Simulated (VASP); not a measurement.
# Ag (I4/mmm) in VASP: notebook

The runs below take Ag through single point, with r2SCAN.

Everything below comes from runs of VASP 6.6.1. Logs are shortened: lines on timing, memory, paths and dates and some standing lists are left out, and cuts for length are marked.

### Step 1. The cell of the first run

The structure is tetragonal, space group I4/mmm (No. 139). The conventional cell has a = 2.774 Å, b = 2.774 Å, c = 3.759 Å, α = 90.00°, β = 90.00°, γ = 90.00°. Within 3.6 Å of Ag (site symmetry 4/mmm) lie 12 Ag at 2.72 to 2.77 Å.

### Step 2. Single point, r2SCAN (strain -0.040 along x and y, -0.080 along z)

The input, POSCAR:

```
Ag
1.0
    0.0000000000      1.9613760000      1.8796520000
    1.9613760000      0.0000000000      1.8796520000
    1.9613760000      1.9613760000      0.0000000000
Ag
1
Direct
    0.0000000000      0.0000000000      0.0000000000
```

The input, INCAR.step1:

```
PREC = Accurate
ENCUT = 520
ISMEAR = 0
SIGMA = 0.15
LREAL = F
LASPH = T
NELM = 100
NBANDS = 12
GGA = PE
ALGO = Normal
EDIFF = 1E-4
LWAVE = T
LCHARG = F
```

The input, INCAR.step2:

```
PREC = Accurate
ENCUT = 520
EDIFF = 1E-6
ISMEAR = 0
SIGMA = 0.15
LREAL = F
LASPH = T
NELM = 100
ALGO = Normal
ISIF = 2
LWAVE = F
LCHARG = F
METAGGA = R2SCAN
LMIXTAU = T
NBANDS = 12
ISTART = 1
```

The input, KPOINTS:

```
Automatic mesh
0
Gamma
  20 20 20
```

Potentials or basis: VASP PAW PBE potentials, release 64 (Ag).

Run with:

```console
$ cat potpaw_PBE.64/Ag/POTCAR > POTCAR
$ cp INCAR.step1 INCAR
$ mpirun -np 1 vasp_std > vasp.out
$ cp INCAR.step2 INCAR
$ mpirun -np 1 vasp_std > vasp.out
```

OUTCAR:

```text
PREC = Accurate
   ENCUT = 520
   EDIFF = 1E-6
   ISMEAR = 0
   LREAL = F
   LASPH = T
   NELM = 100
   ISIF = 2
   METAGGA = R2SCAN
   ISTART = 1

 ion  position               nearest neighbor table
   1  0.000  0.000  0.000-

  LATTYP: Found a body centered tetragonal cell.
 ALAT       =     2.7738045401
 C/A-ratio  =     1.3552879973

  Lattice vectors:

 A1 = (   0.0000000000,  -1.9613760000,  -1.8796520000)
 A2 = (   0.0000000000,   1.9613760000,  -1.8796520000)
 A3 = (   1.9613760000,   0.0000000000,   1.8796520000)

Analysis of symmetry for initial positions (statically):
=====================================================================
 Subroutine PRICEL returns:
 Original cell was already a primitive cell.

 Routine SETGRP: Setting up the symmetry group for a
 body centered tetragonal supercell.

 Subroutine GETGRP returns: Found 16 space group operations
 (whereof 16 operations were pure point group operations)
 out of a pool of 16 trial point group operations.

The static configuration has the point symmetry D_4h.

Analysis of symmetry for dynamics (positions and initial velocities):
=====================================================================
 Subroutine PRICEL returns:
 Original cell was already a primitive cell.

 Routine SETGRP: Setting up the symmetry group for a
 body centered tetragonal supercell.

 Subroutine GETGRP returns: Found 16 space group operations
 (whereof 16 operations were pure point group operations)
 out of a pool of 16 trial point group operations.

The dynamic configuration has the point symmetry D_4h.

 Subroutine INISYM returns: Found 16 space group operations
 (whereof 16 operations are pure point group operations),
 and found     1 'primitive' translations

----------------------------------------------------------------------------------------

                                     Primitive cell

  volume of cell :      14.4620

  direct lattice vectors                    reciprocal lattice vectors
     0.000000000  1.961376000  1.879652000    -0.254923074  0.254923074  0.266006686
     1.961376000  0.000000000  1.879652000     0.254923074 -0.254923074  0.266006686
     1.961376000  1.961376000  0.000000000     0.254923074  0.254923074 -0.266006686

  length of vectors
     2.716631638  2.716631638  2.773804540     0.448030250  0.448030250  0.448030250

  position of ions in fractional coordinates (direct lattice)
     0.000000000  0.000000000  0.000000000

  ion indices of the primitive-cell ions
   primitive index   ion index
                 1           1

----------------------------------------------------------------------------------------

 KPOINTS: Automatic mesh

Automatic generation of k-mesh.
 Grid dimensions read from file:
 generate k-points for:   20   20   20

 Generating k-lattice:

  Cartesian coordinates                     Fractional coordinates (reciprocal lattice)
    -0.012746154  0.012746154  0.013300334     0.050000000 -0.000000000  0.000000000
     0.012746154 -0.012746154  0.013300334    -0.000000000  0.050000000  0.000000000
     0.012746154  0.012746154 -0.013300334     0.000000000  0.000000000  0.050000000

  Length of vectors
     0.022401513  0.022401513  0.022401513

  Shift w.r.t. Gamma in fractional coordinates (k-lattice)
     0.000000000  0.000000000  0.000000000

 Subroutine IBZKPT returns following result:
 ===========================================

 Found    641 irreducible k-points:

 Following reciprocal coordinates:
            Coordinates               Weight
  0.000000  0.000000  0.000000      1.000000
  0.050000 -0.000000  0.000000      8.000000
  0.100000  0.000000  0.000000      8.000000
  0.150000  0.000000  0.000000      8.000000
  0.200000  0.000000  0.000000      8.000000
  0.250000  0.000000  0.000000      8.000000
[... 16 lines left out ...]
 -0.400000  0.050000  0.000000      8.000000
 -0.350000  0.050000  0.000000      8.000000
 [... further k-points ...]
   k-points           NKPTS =    641   k-points in BZ     NKDIM =    641   number of bands    NBANDS=     12
   number of dos      NEDOS =    301   number of ions     NIONS =      1
   total plane-waves  NPLWV =   9600
   dimension x,y,z NGX =    20 NGY =   20 NGZ =   24
   dimension x,y,z NGXF=    40 NGYF=   40 NGZF=   48
   ions per type =               1
   NGX,Y,Z   is equivalent  to a cutoff of  12.24, 12.24, 14.38 a.u.
   NGXF,Y,Z  is equivalent  to a cutoff of  24.48, 24.48, 28.77 a.u.
 SYSTEM =  unknown system
   PREC   = accura    normal or accurate (medium, high low for compatibility)
   ISTART =      1    job   : 0-new  1-cont  2-samecut
   ICHARG =      0    charge: 1-file 2-atom 10-const
   ISPIN  =      1    spin polarized calculation?
   LNONCOLLINEAR =      F non collinear calculations
   LSORBIT =      F    spin-orbit coupling
   LASPH  =      T    aspherical Exc in radial PAW
   ENCUT  =  520.0 eV  38.22 Ry    6.18 a.u.   5.05  5.05  5.16*2*pi/ulx,y,z
   NELM   =    100;   NELMIN=  2; NELMDL=  0     # of ELM steps
   EDIFF  = 0.1E-05   stopping-criterion for ELM
   LREAL  =      F    real-space projection
   EDIFFG = 0.1E-04   stopping-criterion for IOM
   NSW    =      0    number of steps for IOM
   IBRION =     -1    ionic relax: 0-MD 1-quasi-New 2-CG
   NFREE  =      0    steps in history (QN), initial steepest desc. (CG)
   ISIF   =      2    stress and relaxation
   ISYM   =      2    0-nonsym 1-usesym 2-fastsym
   POTIM  = 0.5000    time-step for ionic-motion
   TEBEG  =    0.0;   TEEND  =   0.0 temperature during run
   PSTRESS=    0.0 pullay stress
   NELECT =      11.0000    total number of electrons
   NUPDOWN=      -1.0000    fix difference up-down
   EMIN   =  10.00;   EMAX   =-10.00  energy-range for DOS
   EFERMI =   0.00;   METHOD = LEGACY
   ISMEAR =     0;   SIGMA  =   0.15  broadening in eV -4-tet -1-fermi 0-gaus
   EFERMI_NEDOS =   21; number of points for ismear=-14 and -15
   IALGO  =     38    algorithm
   IMIX   =      4    mixing-type and parameters
     AMIX     =   0.40;   BMIX     =  1.00
     AMIX_MAG =   1.60;   BMIX_MAG =  1.00
  volume/ion in A,a.u.               =      14.46        97.59
  Fermi-wavevector in a.u.,A,eV,Ry     =   1.494386  2.823979 30.384372  2.233188
  Thomas-Fermi vector in A             =   2.606665
   LORBIT       =      0    0 simple, 1 ext, 2 COOP (PROOUT), +10 PAW based schemes
   METAGGA = R2SCAN    functional components
   LHFCALC =     F    Hartree Fock is set to
   AEXX    =    0.0000 exact exchange contribution
   IVDW    =     0    specifies the selected vdW correction
   LEPSILON=     F    determine dielectric tensor
   LRPA    =     F    only Hartree local field effects (RPA)
 non-spin polarized calculation
 Gauss-broadening in eV      SIGMA  =   0.15
  energy-cutoff  :      520.00
  volume of cell :       14.46
 maximum number of plane-waves:       404
   NGX =  9   NGY =  9   NGZ = 11

 number of electron      11.0000002 magnetization

 Free energy of the ion-electron system (eV)
  ---------------------------------------------------
  ext. energy  EPLUGINS =         0.00000000
  ---------------------------------------------------
  free energy    TOTEN  =       -21.12878197 eV

  energy without entropy =      -21.12644380  energy(sigma->0) =      -21.12761288

 E-fermi :  10.9848     XC(G=0): -14.1595

 val. band max:       10.9718782194   @ k =   0.5000   0.1000   0.0000
 cond. band min:      10.9960768611   @ k =   0.4500   0.2500   0.0000
 fundamental gap:      0.0241986417
 Fermi energy:        10.9848451569

 k-point     1 :       0.0000    0.0000    0.0000
  band No.  band energies     occupation
      1       1.6226      2.00000
      2       4.9929      2.00000
      3       4.9929      2.00000
      4       5.3300      2.00000
      5       6.3121      2.00000
      6       6.6736      2.00000
      7      27.9221      0.00000
      8      32.3585      0.00000
      9      32.3585      0.00000
     10      33.3161      0.00000
     11      38.0654      0.00000
     12      40.0326      0.00000

 k-point     2 :       0.0500   -0.0000    0.0000
  band No.  band energies     occupation
      1       1.7159      2.00000
      2       4.9870      2.00000
      3       5.0224      2.00000
      4       5.3380      2.00000
      5       6.3035      2.00000
      6       6.6573      2.00000
      7      27.9870      0.00000
      8      31.8265      0.00000
      9      32.4395      0.00000
     10      33.1835      0.00000
     11      38.5266      0.00000
     12      39.8561      0.00000

 k-point     3 :       0.1000    0.0000    0.0000
  band No.  band energies     occupation
      1       1.9862      2.00000
      2       4.9592      2.00000
      3       5.0997      2.00000
      4       5.3782      2.00000
      5       6.2893      2.00000
      6       6.6173      2.00000
      7      28.0832      0.00000
      8      30.4280      0.00000
      9      32.6679      0.00000
     10      33.2931      0.00000
     11      38.0199      0.00000
     12      39.7753      0.00000

 k-point     4 :       0.1500    0.0000    0.0000
  band No.  band energies     occupation
      1       2.3963      2.00000
      2       4.9292      2.00000
      3       5.1884      2.00000
      4       5.4533      2.00000
      5       6.3062      2.00000
      6       6.5815      2.00000
      7      27.5821      0.00000
      8      29.2903      0.00000
      9      32.9950      0.00000
     10      33.5642      0.00000
     11      36.9969      0.00000
     12      38.6764      0.00000

 k-point     5 :       0.2000    0.0000    0.0000
  band No.  band energies     occupation
      1       2.8477      2.00000
      2       5.0083      2.00000
      3       5.2338      2.00000
      4       5.5178      2.00000
      5       6.4068      2.00000
      6       6.5976      2.00000
      7      25.9037      0.00000
      8      29.0364      0.00000
      9      33.3156      0.00000
     10      33.8296      0.00000
     11      36.4057      0.00000
     12      37.4685      0.00000
[... 228 lines left out ...]
      1       3.0654      2.00000
      2       4.9387      2.00000
      3       5.1838      2.00000
      4       7.2398      2.00000
      5       7.6741      2.00000
      6      10.3845      2.00000
      7      15.7966      0.00000
      8      27.1364      0.00000
      9      30.5469      0.00000
     10      31.5272      0.00000
     11      36.9661      0.00000
     12      37.7996      0.00000

 k-point    22 :      -0.4500    0.0500    0.0000
  band No.  band energies     occupation
      1       3.0759      2.00000
      2       4.9406      2.00000
      3       5.1919      2.00000
      4       7.2721      2.00000
      5       7.5956      2.00000
      6      10.1601      2.00000
      7      16.0801      0.00000
      8      27.1829      0.00000
      9      30.8929      0.00000
     10      31.2564      0.00000
     11      36.8853      0.00000
     12      37.7288      0.00000

 k-point    23 :      -0.4000    0.0500    0.0000
  band No.  band energies     occupation
      1       3.1303      2.00000
      2       4.9801      2.00000
      3       5.2385      2.00000
      4       7.1576      2.00000
      5       7.4050      2.00000
      6       9.1923      2.00000
      7      17.4220      0.00000
      8      27.3995      0.00000
      9      31.2460      0.00000
     10      31.5699      0.00000
     11      36.6842      0.00000
     12      37.4834      0.00000

 k-point    24 :      -0.3500    0.0500    0.0000
  band No.  band energies     occupation
      1       3.2131      2.00000
      2       5.0522      2.00000
      3       5.3152      2.00000
      4       6.8361      2.00000
      5       7.1316      2.00000
      6       8.1455      2.00000
      7      19.2343      0.00000
      8      27.7625      0.00000
      9      31.4544      0.00000
     10      32.5546      0.00000
     11      36.3506      0.00000
     12      36.9967      0.00000

 [... further k-points ...]

------------------------ aborting loop because EDIFF is reached ----------------------------------------

  FORCE on cell =-STRESS in cart. coord.  units (eV):
  Direction    XX          YY          ZZ          XY          YZ          ZX
  --------------------------------------------------------------------------------------
  -------------------------------------------------------------------------------------
  Total        2.7586663      2.7586663      2.9816190      0.0000000      0.0000000     -0.0000000
  in kB      305.6191647    305.6191647    330.3190150      0.0000000      0.0000000     -0.0000000
  external PRESSURE =     313.8524481 kB  Pullay stress =       0.0000000 kB

 VOLUME and BASIS-vectors are now :
 -----------------------------------------------------------------------------
  energy-cutoff  :      520.00
  volume of cell :       14.46
      direct lattice vectors                 reciprocal lattice vectors
     0.000000000  1.961376000  1.879652000    -0.254923074  0.254923074  0.266006686
     1.961376000  0.000000000  1.879652000     0.254923074 -0.254923074  0.266006686
     1.961376000  1.961376000  0.000000000     0.254923074  0.254923074 -0.266006686

 POSITION                                       TOTAL-FORCE (eV/Angst)
 -----------------------------------------------------------------------------------
      0.00000      0.00000      0.00000         0.000000      0.000000     -0.000000
 -----------------------------------------------------------------------------------
    total drift:                                0.000000     -0.000000      0.000000

  FREE ENERGIE OF THE ION-ELECTRON SYSTEM (eV)
  ---------------------------------------------------
  free  energy   TOTEN  =       -21.1287819666 eV

  energy  without entropy=      -21.1264437979  energy(sigma->0) =      -21.12761288
```

It took 4 min on 1 thread of Intel Xeon Platinum 8488C (Sapphire Rapids), shared host; peak memory 0.22 GiB.

What came out:

```
Free energy            : -21.1288 eV
Pressure               : 31.4 GPa
Band gap on the k mesh : zero (an odd number of electrons rules out a gap without spin polarisation)
```

Caveat: the cell differs from its parent crystal (strain -0.040 along x and y, -0.080 along z); the cell stands under pressure; the PAW data sets were made with another functional, which shifts forces and pressure a little.

### Step 3. Single point, r2SCAN (strain +0.040 along x and y, +0.080 along z)

The input, POSCAR:

```
Ag
1.0
    0.0000000000      2.1248240000      2.2065480000
    2.1248240000      0.0000000000      2.2065480000
    2.1248240000      2.1248240000      0.0000000000
Ag
1
Direct
    0.0000000000      0.0000000000      0.0000000000
```

The input, INCAR.step1:

```
PREC = Accurate
ENCUT = 520
ISMEAR = 0
SIGMA = 0.15
LREAL = False
LASPH = True
NELM = 80
NBANDS = 12
GGA = PE
ALGO = Normal
EDIFF = 1E-4
LWAVE = True
LCHARG = False
```

The input, INCAR.step2:

```
PREC = Accurate
ENCUT = 520
EDIFF = 1E-6
ISMEAR = 0
SIGMA = 0.15
LREAL = False
LASPH = True
NELM = 80
ALGO = Normal
ISIF = 2
LWAVE = False
LCHARG = False
METAGGA = R2SCAN
LMIXTAU = True
NBANDS = 12
ISTART = 1
```

The input, KPOINTS:

```
regular mesh
0
Gamma
  20 20 20
```

Potentials or basis: VASP PAW PBE potentials, release 64 (Ag).

Run with:

```console
$ cat potpaw_PBE.64/Ag/POTCAR > POTCAR
$ cp INCAR.step1 INCAR
$ mpirun -np 1 vasp_std > vasp.out
$ cp INCAR.step2 INCAR
$ mpirun -np 1 vasp_std > vasp.out
```

It took 5.2 min on 1 thread of Oxide Virtual Turin-like, shared host; peak memory 0.23 GiB.

It converged, with:

* Free energy: -21.2668 eV
* Pressure: -9.8 GPa
* Band gap on the k mesh: zero (an odd number of electrons rules out a gap without spin polarisation)

Stress tensor (GPa, compression positive):
```
 -9.45   0.00   0.00
  0.00  -9.45   0.00
  0.00   0.00 -10.37
```

Levels at points of the mesh, in eV from the Fermi level:
```
           k point  band 3  band 4  band 5  band 6  band 7  band 8  band 9  band 10
(0.00, 0.00, 0.00)   -4.62   -4.62   -4.00   -3.80   16.15   18.72   18.97    18.97
(0.50, 0.00, 0.00)   -4.61   -3.32   -3.24    0.03    2.85   15.15   16.63    17.30
(0.50, 0.50, 0.00)   -3.30   -3.13   -3.13    1.44    5.19   10.67   10.67    16.24
(0.50, 0.00, 0.50)   -3.31   -3.18   -3.04    2.01    6.05   10.02   10.05    15.60
```

Caveat: the cell differs from its parent crystal (strain +0.040 along x and y, +0.080 along z); the cell stands under tension; the PAW data sets were made with another functional, which shifts forces and pressure a little.

### Step 4. Single point, r2SCAN (strain +0.080 along x and y, +0.040 along z)

The input, POSCAR:

```
Ag
1.0
    0.0000000000      2.2065480000      2.1248240000
    2.2065480000      0.0000000000      2.1248240000
    2.2065480000      2.2065480000      0.0000000000
Ag
1
Direct
    0.0000000000      0.0000000000      0.0000000000
```

The input, INCAR.step1:

```
SYSTEM = Ag
PREC = Accurate ; ENCUT = 520
ISMEAR = 0 ; SIGMA = 0.15
LREAL = .False. ; LASPH = .True.
NELM = 60 ; NBANDS = 12
GGA = PE ; ALGO = Normal
EDIFF = 1E-4 ; LWAVE = .True.
LCHARG = .False.
```

The input, INCAR.step2:

```
SYSTEM = Ag
PREC = Accurate ; ENCUT = 520
EDIFF = 1E-7 ; ISMEAR = 0
SIGMA = 0.15 ; LREAL = .False.
LASPH = .True. ; NELM = 60
ALGO = Normal ; ISIF = 2
LWAVE = .False. ; LCHARG = .True.
METAGGA = R2SCAN ; LMIXTAU = .True.
LELF = .True. ; LVHAR = .True.
NBANDS = 12 ; ISTART = 1
```

The input, KPOINTS:

```
Automatic mesh
0
Gamma
  20 20 20
  0 0 0
```

Run with:

```console
$ cat potpaw_PBE.64/Ag/POTCAR > POTCAR
$ cp INCAR.step1 INCAR
$ mpirun -np 1 vasp_std > vasp.out
$ cp INCAR.step2 INCAR
$ mpirun -np 1 vasp_std > vasp.out
```

Run time: 9.2 min. Hardware: 1 thread of Oxide Virtual Turin-like, shared host; peak memory 0.24 GiB.

Results (log left out):

```yaml
Free_energy: -21.2172 eV
Pressure: -11.1 GPa
Band_gap_on_the_k_mesh: zero (an odd number of electrons rules out a gap without spin polarisation)
```

Stress tensor (GPa, compression positive):
```
-11.31   0.00   0.00
  0.00 -11.31   0.00
  0.00   0.00 -10.70
```

Levels at points of the mesh, in eV from the Fermi level:
```
           k point  band 3  band 4  band 5  band 6  band 7  band 8  band 9  band 10
(0.00, 0.00, 0.00)   -4.64   -4.47   -3.94   -3.77   16.01   18.44   18.44    18.66
(0.50, 0.00, 0.00)   -4.52   -3.31   -3.23    0.12    2.67   15.07   16.01    17.03
(0.50, 0.50, 0.00)   -3.30   -3.11   -3.11    2.23    6.06    9.62    9.62    14.91
(0.50, 0.00, 0.50)   -3.31   -3.19   -3.07    1.65    5.21   10.24   10.27    15.60
```

Caveat: the cell differs from its parent crystal (strain +0.080 along x and y, +0.040 along z); the cell stands under tension; the PAW data sets were made with another functional, which shifts forces and pressure a little.

### Step 5. The runs side by side

```csv
cell,gap on the mesh (eV),pressure (GPa)
"a = 2.717, b = 2.717, c = 2.774 Å, angles 59.3, 59.3, 61.4°, 1 atom",none,31.4
"a = 3.063, b = 3.063, c = 3.005 Å, angles 60.6, 60.6, 58.7°, 1 atom",none,-9.8
"a = 3.063, b = 3.063, c = 3.121 Å, angles 59.4, 59.4, 61.2°, 1 atom",none,-11.1
```

Alike in all rows: task single point; level r2SCAN; potentials or basis VASP PAW PBE potentials, release 64 (Ag); no spin polarisation; k mesh 20 × 20 × 20; cutoff (eV) 520; smearing gaussian 0.15 eV.

Caveats: the PAW data sets were made with another functional, which shifts forces and pressure a little; the cell stands under tension (at least some runs); the cell stands under pressure (at least some runs).

Absolute energies hang on the potentials; compare differences alone.

The gap in the log of VASP goes by the Fermi energy; the results here count the filled bands.